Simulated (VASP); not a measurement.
Write the native input for VASP 6.6.1 that does the following.

```yaml
Task: single point
Functional: PBEsol
Potentials_or_basis: VASP PAW PBE potentials, release 64 (Ga_d, P)
Cutoff: 500 eV
k_mesh: 8 × 8 × 8
Occupations: gaussian, width 0.02 eV
Spin: no spin polarisation
Dipole_correction: no
Further_INCAR_settings: ALGO = Normal; EDIFF = 1e-06; NBANDS = 16
```

The structure of GaP lies in POSCAR:

```
GaP
1.0
    0.0232191300      2.7686904850      2.8100052750
    2.7075903800      0.0232191300      2.8100052750
    2.7308095100      2.7919096150      0.0000000000
Ga P
1 1
Direct
   -0.0110081644     -0.0110081644      0.0110081644
    0.7610081644      0.7610081644      0.7389918356
```

This cell differs from its parent crystal: strained and its atoms moved.

One way to write it, as run:

INCAR

```
SYSTEM = GaP
ALGO = Normal
EDIFF = 1E-6
ENCUT = 500
GGA = PS
GGA_COMPAT = .False.
ISIF = 2
ISMEAR = 0
LASPH = .True.
LCHARG = .True.
LELF = .True.
LREAL = .False.
LVHAR = .True.
LWAVE = .False.
NBANDS = 16
NELM = 120
PREC = Accurate
SIGMA = 0.02
```

KPOINTS

```
k-points
0
Gamma
  8 8 8
  0 0 0
```

Potentials or basis: VASP PAW PBE potentials, release 64 (Ga_d, P).

The run is started by

```sh
$ cat potpaw_PBE.64/Ga_d/POTCAR potpaw_PBE.64/P/POTCAR > POTCAR
$ mpirun -np 1 vasp_std > vasp.out
```

Results of the run:

```json
{
 "Pressure": "-3.4 GPa",
 "Largest force": "0.985 eV/Å",
 "Band gap on the k mesh": "0.84 eV, indirect (least direct gap 0.99 eV)"
}
```

Caveat: the cell differs from its parent crystal (strained and its atoms moved); the PAW data sets were made with another functional, which shifts forces and pressure a little.

Run time: 120 s on 1 thread of AMD EPYC 7R13, on a shared host, peak memory 0.2 GiB.
